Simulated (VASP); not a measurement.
Input of a VASP 6.6.1 run:

The input INCAR:

```
ALGO = Normal ; EDIFF = 1E-6
ENCUT = 520 ; GGA = PE
GGA_COMPAT = False ; ISIF = 2
ISMEAR = -1 ; LASPH = True
LCHARG = False ; LREAL = Auto
LWAVE = False ; NBANDS = 86
NELM = 120 ; NELMDL = -8
PREC = Accurate ; SIGMA = 0.02
```

KPOINTS

```
k-points
0
Gamma
  1 1 1
```

The input POSCAR:

```
C
1.0
    9.8640000000      0.0000000000      0.0000000000
   -4.9320000000      8.5424750000      0.0000000000
    0.0000000000      0.0000000000     11.0000000000
C
32
Direct
   -0.0028785714     -0.0015803383      0.0943363636
    0.1635137822      0.0864152368      0.0903454545
   -0.0031736371      0.2495529691      0.0899727273
    0.1624403361      0.3351604775      0.0873545455
   -0.0043192408      0.5045610318      0.0825454545
    0.1627045947      0.5888925633      0.0885454545
   -0.0043185306      0.7478511790      0.0938363636
    0.1594012726      0.8272778088      0.0963818182
    0.2455081110      0.0009716154      0.0897818182
    0.4088703198      0.0824000070      0.0910454545
    0.2476640626      0.2541886280      0.0969454545
    0.4170244793      0.3369281151      0.0896454545
    0.2465709560      0.5024890327      0.0839727273
    0.4117240419      0.5849241584      0.0843545455
    0.2484925280      0.7534935718      0.0904363636
    0.4204119217      0.8381879959      0.1010454545
    0.4978890639      0.0054902121      0.0959727273
    0.6684361005      0.0948202951      0.0975545455
    0.4973134916      0.2530414195      0.0942000000
    0.6650740603      0.3378529056      0.0887909091
    0.4933708539      0.4992112942      0.0851000000
    0.6613735010      0.5849124522      0.0842363636
    0.4995410441      0.7546173679      0.0850818182
    0.6647572011      0.8389020746      0.0812454545
    0.7484756271      0.0026690157      0.0947454545
    0.9135940368      0.0820137021      0.0913818182
    0.7506433150      0.2570449431      0.0910181818
    0.9185664417      0.3354297203      0.0872727273
    0.7467518915      0.4993634749      0.0872545455
    0.9118204381      0.5862118414      0.0815545455
    0.7454546018      0.7490803309      0.0835636364
    0.9112201103      0.8343015344      0.0911454545
```

Potentials or basis: VASP PAW PBE potentials, release 64 (C).

Run with:

```console
$ cat potpaw_PBE.64/C/POTCAR > POTCAR
$ mpirun -np 1 vasp_gam > vasp.out
```

(1) Predict the largest force.

Answers

(1) 3.479 eV/Å.

Caveat: the k points lie up to 0.74 Å⁻¹ apart; there is no dipole correction, which matters where the two faces differ.

Cost: the PBE single point behind this (32 atoms in its input) needed 3.8 min of wall time on one MPI rank of Intel Xeon 8481C. The host was shared, so the time is rough.
